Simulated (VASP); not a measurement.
A run of VASP 6.6.1:

Contents of INCAR:

```
  PREC = Accurate
  ENCUT = 600
  EDIFF = 1E-7
  ISMEAR = 0
  SIGMA = 0.2
  LREAL = False
  LASPH = True
  NELM = 100
  ALGO = Normal
  ISIF = 3
  LWAVE = False
  LCHARG = False
  GGA = PE
  IBRION = 2
  NSW = 80
  EDIFFG = -0.025
```

Contents of KPOINTS:

```
Automatic mesh
0
Gamma
  6 6 6
```

Contents of POSCAR:

```
Ta3Si3N
1.0
    3.9069149644      2.1856810866      1.9036988362
   -3.8641033586      2.1945551776      1.8051471900
    0.0290909912     -4.4521855639      1.9398266784
Ta Si N
3 3 1
Direct
    0.1815079372      0.5702125616      0.5632497069
    0.5447961698      0.5370129314      0.1588122101
    0.5569953219      0.1779321696      0.5706377693
    0.0481447815      0.7171376519      0.0489772185
    0.0433886772      0.0308855613      0.7098414570
    0.7044256204      0.0398801435      0.0449916407
    0.1744571061      0.1806545949      0.1572056117
```

Potentials or basis: VASP PAW PBE potentials, release 64 (Ta_pv, Si, N).

Launch:

```sh
$ cat potpaw_PBE.64/Ta_pv/POTCAR potpaw_PBE.64/Si/POTCAR potpaw_PBE.64/N/POTCAR > POTCAR
$ mpirun -np 1 vasp_std > vasp.out
```

Hardware: 1 thread of Intel(R) Xeon(R) Platinum 8259CL CPU @ 2.50GHz (Skylake/Cascade Lake) (shared host).

Problem. How long does it take, and how much memory?

Solution. Wall time 81 min on 1 thread of Intel(R) Xeon(R) Platinum 8259CL CPU @ 2.50GHz (Skylake/Cascade Lake) (shared host), peak memory 0.54 GiB. Counts: scf iterations 155, k points 112, ion steps 16.
